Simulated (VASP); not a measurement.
# MoN2 (R3m) in VASP: relaxation of shape and atoms at fixed volume with PBEsol

Aim: the relaxation of shape and atoms at fixed volume of MoN2 with PBEsol.

All numbers are computed with VASP 6.6.1; they aren't measurements. Logs are shortened: lines on timing, memory, paths and dates and some standing lists are left out, and cuts for length are marked.

## (1) The cell of the first run

It takes space group R3m (No. 160, trigonal). Conventional cell: a = 3.024 Å, b = 3.024 Å, c = 11.103 Å, α = 90.00°, β = 90.00°, γ = 120.00°. Within 2.6 Å of Mo (site symmetry 3m) lie 7 N at 1.94 to 2.52 Å. N (site symmetry 3m) has 4 N at 2.01 to 2.43 Å and 4 Mo at 2.11 to 2.52 Å within 2.7 Å. N (site symmetry 3m) has 3 Mo at 1.94 Å and 4 N at 2.01 to 2.43 Å within 2.6 Å.

## (2) Relaxation of shape and atoms at fixed volume, PBEsol (9.77 Å³/atom)

INCAR reads:

```
  PREC = Accurate
  ENCUT = 600
  EDIFF = 1E-7
  ISMEAR = 0
  SIGMA = 0.1
  LREAL = False
  LASPH = True
  NELM = 120
  ALGO = Normal
  ISIF = 4
  LWAVE = False
  LCHARG = False
  GGA = PS
  IBRION = 2
  NSW = 50
  EDIFFG = -0.01
  GGA_COMPAT = False
  NELMIN = 4
```

KPOINTS reads:

```
regular mesh
0
Gamma
  18 18 18
```

POSCAR reads:

```
MoN2
1.0
    1.5121925341      0.8730647655      3.7010955344
   -1.5121925341      0.8730647655      3.7010955344
    0.0000000000     -1.7461295344      3.7010955336
Mo N
1 2
Direct
    1.0080236188      0.0080236188      0.0080236188
    0.2352656258      0.2352656258      0.2352656258
    0.4167107554      0.4167107554      0.4167107554
```

Potentials or basis: VASP PAW PBE potentials, release 64 (Mo_sv, N).

Run with:

```sh
$ cat potpaw_PBE.64/Mo_sv/POTCAR potpaw_PBE.64/N/POTCAR > POTCAR
$ mpirun -np 1 vasp_std > vasp.out
```

OUTCAR:

```text
PREC = Accurate
   ENCUT = 600
   EDIFF = 1E-7
   ISMEAR = 0
   LREAL = False
   LASPH = True
   NELM = 120
   ISIF = 4
   GGA = PS
   IBRION = 2
   NSW = 50
   EDIFFG = -0.01
   NELMIN = 4

 ion  position               nearest neighbor table
   1  0.008  0.008  0.008-   3 1.94   3 1.94   3 1.94   2 2.11   2 2.11   2 2.11   2 2.52
   2  0.235  0.235  0.235-   1 2.11   1 2.11   1 2.11   1 2.52
   3  0.417  0.417  0.417-   1 1.94   1 1.94   1 1.94

  LATTYP: Found a trigonal (rhomboedric) cell.
 ALAT       =     4.0923192079
 COS(alpha) =     0.7269103942

  Lattice vectors:

 A1 = (   1.5121925341,   0.8730647655,   3.7010955344)
 A2 = (  -1.5121925341,   0.8730647655,   3.7010955344)
 A3 = (   0.0000000000,  -1.7461295344,   3.7010955336)

Analysis of symmetry for initial positions (statically):
=====================================================================
 Subroutine PRICEL returns:
 Original cell was already a primitive cell.

 Routine SETGRP: Setting up the symmetry group for a
 trigonal (rhombohedral) supercell.

 Subroutine GETGRP returns: Found  6 space group operations
 (whereof  6 operations were pure point group operations)
 out of a pool of 12 trial point group operations.

The static configuration has the point symmetry C_3v.

Analysis of symmetry for dynamics (positions and initial velocities):
=====================================================================
 Subroutine PRICEL returns:
 Original cell was already a primitive cell.

 Routine SETGRP: Setting up the symmetry group for a
 trigonal (rhombohedral) supercell.

 Subroutine GETGRP returns: Found  6 space group operations
 (whereof  6 operations were pure point group operations)
 out of a pool of 12 trial point group operations.

The dynamic configuration has the point symmetry C_3v.

 Subroutine INISYM returns: Found  6 space group operations
 (whereof  6 operations are pure point group operations),
 and found     1 'primitive' translations

----------------------------------------------------------------------------------------

                                     Primitive cell

  volume of cell :      29.3181

  direct lattice vectors                    reciprocal lattice vectors
     1.512192534  0.873064766  3.701095534     0.330645727  0.190898400  0.090063423
    -1.512192534  0.873064766  3.701095534    -0.330645727  0.190898400  0.090063423
     0.000000000 -1.746129534  3.701095534     0.000000000 -0.381796799  0.090063423

  length of vectors
     4.092319208  4.092319208  4.092319208     0.392275689  0.392275689  0.392275689

  position of ions in fractional coordinates (direct lattice)
     0.008023619  0.008023619  0.008023619
     0.235265626  0.235265626  0.235265626
     0.416710755  0.416710755  0.416710755

  ion indices of the primitive-cell ions
   primitive index   ion index
                 1           1
                 2           2
                 3           3

----------------------------------------------------------------------------------------

 KPOINTS: regular mesh

Automatic generation of k-mesh.
 Grid dimensions read from file:
 generate k-points for:   18   18   18

 Generating k-lattice:

  Cartesian coordinates                     Fractional coordinates (reciprocal lattice)
     0.018369207  0.010605467  0.005003524     0.055555556 -0.000000000  0.000000000
    -0.018369207  0.010605467  0.005003524    -0.000000000  0.055555556  0.000000000
     0.000000000 -0.021210933  0.005003524     0.000000000  0.000000000  0.055555556

  Length of vectors
     0.021793094  0.021793094  0.021793094

  Shift w.r.t. Gamma in fractional coordinates (k-lattice)
     0.000000000  0.000000000  0.000000000

 Subroutine IBZKPT returns following result:
 ===========================================

 Found    580 irreducible k-points:

 Following reciprocal coordinates:
            Coordinates               Weight
  0.000000  0.000000  0.000000      1.000000
  0.055556 -0.000000  0.000000      6.000000
  0.111111 -0.000000  0.000000      6.000000
  0.166667 -0.000000  0.000000      6.000000
  0.222222  0.000000  0.000000      6.000000
  0.277778 -0.000000  0.000000      6.000000
[... 16 lines left out ...]
 -0.277778  0.055556 -0.000000     12.000000
 -0.222222  0.055556  0.000000     12.000000
 [... further k-points ...]
   k-points           NKPTS =    580   k-points in BZ     NKDIM =    580   number of bands    NBANDS=     16
   number of dos      NEDOS =    301   number of ions     NIONS =      3
   total plane-waves  NPLWV =  46656
   dimension x,y,z NGX =    36 NGY =   36 NGZ =   36
   dimension x,y,z NGXF=    72 NGYF=   72 NGZF=   72
   ions per type =               1   2
   NGX,Y,Z   is equivalent  to a cutoff of  14.62, 14.62, 14.62 a.u.
   NGXF,Y,Z  is equivalent  to a cutoff of  29.25, 29.25, 29.25 a.u.
 SYSTEM =  unknown system
   PREC   = accura    normal or accurate (medium, high low for compatibility)
   ISTART =      0    job   : 0-new  1-cont  2-samecut
   ICHARG =      2    charge: 1-file 2-atom 10-const
   ISPIN  =      1    spin polarized calculation?
   LNONCOLLINEAR =      F non collinear calculations
   LSORBIT =      F    spin-orbit coupling
   LASPH  =      T    aspherical Exc in radial PAW
   ENCUT  =  600.0 eV  44.10 Ry    6.64 a.u.   8.17  8.17  8.17*2*pi/ulx,y,z
   NELM   =    120;   NELMIN=  4; NELMDL= -5     # of ELM steps
   EDIFF  = 0.1E-06   stopping-criterion for ELM
   LREAL  =      F    real-space projection
   EDIFFG = -.1E-01   stopping-criterion for IOM
   NSW    =     50    number of steps for IOM
   IBRION =      2    ionic relax: 0-MD 1-quasi-New 2-CG
   NFREE  =      1    steps in history (QN), initial steepest desc. (CG)
   ISIF   =      4    stress and relaxation
   ISYM   =      2    0-nonsym 1-usesym 2-fastsym
   POTIM  = 0.5000    time-step for ionic-motion
   TEBEG  =    0.0;   TEEND  =   0.0 temperature during run
   PSTRESS=    0.0 pullay stress
   NELECT =      24.0000    total number of electrons
   NUPDOWN=      -1.0000    fix difference up-down
   EMIN   =  10.00;   EMAX   =-10.00  energy-range for DOS
   EFERMI =   0.00;   METHOD = LEGACY
   ISMEAR =     0;   SIGMA  =   0.10  broadening in eV -4-tet -1-fermi 0-gaus
   EFERMI_NEDOS =   21; number of points for ismear=-14 and -15
   IALGO  =     38    algorithm
   IMIX   =      4    mixing-type and parameters
     AMIX     =   0.40;   BMIX     =  1.00
     AMIX_MAG =   1.60;   BMIX_MAG =  1.00
  volume/ion in A,a.u.               =       9.77        65.95
  Fermi-wavevector in a.u.,A,eV,Ry     =   1.531441  2.894003 31.909892  2.345311
  Thomas-Fermi vector in A             =   2.638785
   LORBIT       =      0    0 simple, 1 ext, 2 COOP (PROOUT), +10 PAW based schemes
   GGA     = PS    functional components
   LHFCALC =     F    Hartree Fock is set to
   AEXX    =    0.0000 exact exchange contribution
   IVDW    =     0    specifies the selected vdW correction
   LEPSILON=     F    determine dielectric tensor
   LRPA    =     F    only Hartree local field effects (RPA)
 conjugate gradient relaxation of ions
 non-spin polarized calculation
 Gauss-broadening in eV      SIGMA  =   0.10
  energy-cutoff  :      600.00
  volume of cell :       29.32
 maximum number of plane-waves:      1002
 NGX is ok and might be reduce to    36
   NGX = 17   NGY = 17   NGZ = 17

--------------------------------------- Ionic step        1  -------------------------------------------

 number of electron      24.0000000 magnetization

 Free energy of the ion-electron system (eV)
  ---------------------------------------------------
  ext. energy  EPLUGINS =         0.00000000
  ---------------------------------------------------
  free energy    TOTEN  =       -27.95039050 eV

  energy without entropy =      -27.94542242  energy(sigma->0) =      -27.94790646

------------------------ aborting loop because EDIFF is reached ----------------------------------------

  FORCE on cell =-STRESS in cart. coord.  units (eV):
  Direction    XX          YY          ZZ          XY          YZ          ZX
  --------------------------------------------------------------------------------------
  -------------------------------------------------------------------------------------
  Total        3.0471947      3.0471947      2.4984608      0.0000000      0.0000000      0.0000000
  in kB      166.5235609    166.5235609    136.5362653      0.0000000      0.0000000      0.0000000
  external PRESSURE =     156.5277957 kB  Pullay stress =       0.0000000 kB
[... 170 lines left out ...]
  energy  without entropy=      -27.9594430357  energy(sigma->0) =      -27.96191903

--------------------------------------- Ionic step        6  -------------------------------------------

 number of electron      24.0000000 magnetization

 Free energy of the ion-electron system (eV)
  ---------------------------------------------------
  ext. energy  EPLUGINS =         0.00000000
  ---------------------------------------------------
  free energy    TOTEN  =       -27.96463285 eV

  energy without entropy =      -27.95961983  energy(sigma->0) =      -27.96212634

 E-fermi :   9.8917     XC(G=0): -13.0182

 val. band max:        9.8889385449   @ k =  -0.1667  -0.2222   0.1111
 cond. band min:       9.8928364729   @ k =  -0.3889   0.3333   0.1111
 fundamental gap:      0.0038979280
 Fermi energy:         9.8916617546

 k-point     1 :       0.0000    0.0000    0.0000
  band No.  band energies     occupation
      1     -52.1810      2.00000
      2     -26.2798      2.00000
      3     -26.1366      2.00000
      4     -26.1366      2.00000
      5      -8.0756      2.00000
      6      -2.1855      2.00000
[... 8 lines left out ...]
     15      12.5458      0.00000
     16      14.7902      0.00000
[... 420 lines left out ...]
  band No.  band energies     occupation
      1     -52.1401      2.00000
      2     -26.5249      2.00000
      3     -26.2251      2.00000
      4     -26.2194      2.00000
      5      -7.1412      2.00000
      6      -2.9616      2.00000
[... 8 lines left out ...]
     15      13.5192      0.00000
     16      14.3629      0.00000

 [... further k-points ...]
[... 5 lines left out ...]
  --------------------------------------------------------------------------------------
  -------------------------------------------------------------------------------------
  Total        2.0473016      2.0473016      2.0491993      0.0000000     -0.0000000      0.0000000
  in kB      111.8812499    111.8812499    111.9849551      0.0000000     -0.0000000      0.0000000
  external PRESSURE =     111.9158183 kB  Pullay stress =       0.0000000 kB
[... 18 lines left out ...]
  FREE ENERGIE OF THE ION-ELECTRON SYSTEM (eV)
  ---------------------------------------------------
  free  energy   TOTEN  =       -27.9646328549 eV

  energy  without entropy=      -27.9596198294  energy(sigma->0) =      -27.96212634

 reached required accuracy - stopping structural energy minimisation
```

Wall time 50 min (1 thread of Intel Xeon 8259CL, shared host); peak memory 0.49 GiB.

What came out:

| Property | Result |
| --- | --- |
| Free energy | -27.9646 eV |
| Energy gained by relaxing | 4.7 meV/atom |
| Ionic steps | 6 |
| Pressure after relaxing | 11.2 GPa |
| Band gap on the k mesh | zero (bands 12 and 13 overlap by 3.16 eV) |

The path:
```csv
step,energy change (eV),largest force (eV/Å),pressure (GPa),volume (Å³)
1,0.0000,0.5736,15.65,29.32
2,-0.0125,0.2042,11.08,29.32
3,-0.0127,0.1659,11.57,29.32
4,-0.0140,0.0265,11.27,29.32
5,-0.0140,0.0404,11.24,29.32
6,-0.0142,0.0008,11.19,29.32
```

Final structure:
```yaml
crystal:
  lattice:
    - [1.52005, 0.87760, 3.66292]
    - [-1.52005, 0.87760, 3.66292]
    - [0.00000, -1.75521, 3.66292]
  atoms:
    - { symbol: Mo, position: [0.00820, 0.00820, 0.00820] }
    - { symbol: N, position: [0.23306, 0.23306, 0.23306] }
    - { symbol: N, position: [0.41874, 0.41874, 0.41874] }
```

Levels at points of the mesh, in eV from the Fermi level:
| k point | band 8 | band 9 | band 10 | band 11 | band 12 | band 13 | band 14 | band 15 | band 16 |
| --- | --- | --- | --- | --- | --- | --- | --- | --- | --- |
| (0.00, 0.00, 0.00) | -6.35 | -6.35 | -3.86 | -3.86 | 2.00 | 2.26 | 2.65 | 2.65 | 4.90 |
| (0.50, 0.00, 0.00) | -6.17 | -5.94 | -3.87 | -2.67 | 0.32 | 0.74 | 1.32 | 2.34 | 5.11 |
| (0.50, 0.50, 0.00) | -5.16 | -4.92 | -3.54 | -2.73 | -2.23 | 1.14 | 1.68 | 1.74 | 4.33 |
| (0.50, 0.50, 0.50) | -6.68 | -3.79 | -2.87 | -2.87 | -1.84 | 1.78 | 1.86 | 1.86 | 4.65 |

Caveat: the PAW data sets were made with another functional, which shifts forces and pressure a little.
